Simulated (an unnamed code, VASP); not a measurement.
**Two plane-wave programs on Ge4MoW**

```
CELL_PARAMETERS angstrom
3.48116 0.00000 0.00000
0.00000 8.62264 0.00000
0.00000 0.00000 6.41862
ATOMIC_POSITIONS crystal
Ge 0.50000 0.29011 0.13541
Ge 0.00000 0.79177 0.36521
Ge 0.50000 0.70989 0.63541
Ge 0.00000 0.20823 0.86521
Ge 0.50000 0.88252 0.06152
Ge 0.00000 0.38250 0.43747
Ge 0.50000 0.11748 0.56151
Ge 0.00000 0.61750 0.93747
Mo 0.00000 0.92062 0.75025
Mo 0.00000 0.07938 0.25025
W 0.50000 0.42089 0.75015
W 0.50000 0.57911 0.25015
```

Alike in both runs: task single point; functional PBE; k mesh 6 × 2 × 4; occupations gaussian, width 0.1 eV; collinear spin.

|  | VASP | unnamed code |
| --- | --- | --- |
| version | VASP 6.6.1 | unnamed code |
| potentials or method | VASP PAW PBE potentials, release 64 (Ge_d, Mo_sv, W_sv) | scalar-relativistic, plane waves, PAW |
| plane-wave cutoff (eV) | 520 | 420 |
| valence electrons in the cell | 168 | 168 |

|  | VASP | unnamed code | unnamed code less VASP |
| --- | --- | --- | --- |
| gap on the k mesh at the Fermi level (eV) | none | none | - |
| pressure (GPa) | 0.3 | 0.0 | -0.29 |
| traceless stress, the component that is largest in VASP (GPa) | -0.10 | -0.09 | +0.001 |
| rms of the force components (eV/Å) | 0.013 | 0.013 | 0.0000 |
| net moment per atom (μB) | 0.00 | 0.00 | 0.000 |

Atom by atom the forces differ by 0.001 eV/Å (rms over components). A gap of «none» marks a metal or a gap that the smearing closes. The unnamed code's warnings: seeded moment not kept.

The k mesh is coarse, so the values compare programs but aren't converged. Spin-orbit coupling is off throughout.

Time and hardware:

|  | VASP | unnamed code |
| --- | --- | --- |
| wall time | not given | 19 s |
| run on | 4 cores (one MPI rank each) | 4 threads |
| processor | Intel Xeon 6975P-C (Granite Rapids) | AMD EPYC 9R45 (Zen 5) |
| launch command | `mpirun -np 4 vasp_std > vasp.out` | `dft run input.yaml --threads 4 --pin off --max-ram 8192MiB --backend cpu --events-out ev --progress --plain --runs-dir out` |

Each time is that of a single run on a host shared with other jobs, which can slow it. A run may also have computed things that aren't shown. The unnamed code was a development build.
